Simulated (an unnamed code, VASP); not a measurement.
La: VASP beside the unnamed code

```
La
1.0
     5.80359    0.00000    0.00000
    -2.90179    5.02605    0.00000
     0.00000    0.00000    3.47693
La
3
Cartesian
  2.9018 5.0261 0.0000
  0.0000 3.3507 1.7385
  2.9018 1.6754 1.7385
```

Alike in both runs: task single point; functional LDA; k mesh 7 × 7 × 10; occupations fermi-dirac, width 0.1 eV; no spin polarisation.

|  | VASP | unnamed code |
| --- | --- | --- |
| version | VASP 6.6.1 | unnamed code |
| potentials or method | VASP PAW LDA potentials, release 64 (La) | plane waves (420 eV) with PAW, scalar-relativistic |
| plane-wave cutoff (eV) | 520 | 420 |
| valence electrons in the cell | 33 | 33 |

```tsv
	VASP	unnamed code	unnamed code less VASP
pressure (GPa)	-1.2	-1.1	+0.06
traceless stress, the component that is largest in VASP (GPa)	0.48	0.49	+0.014
```

The unnamed code warns that its potentials were made for another functional, while VASP's fit it. LDA's correlation is that of Perdew and Zunger in VASP and of Perdew and Wang (1992) in the unnamed code.

Spin-orbit coupling is off throughout.
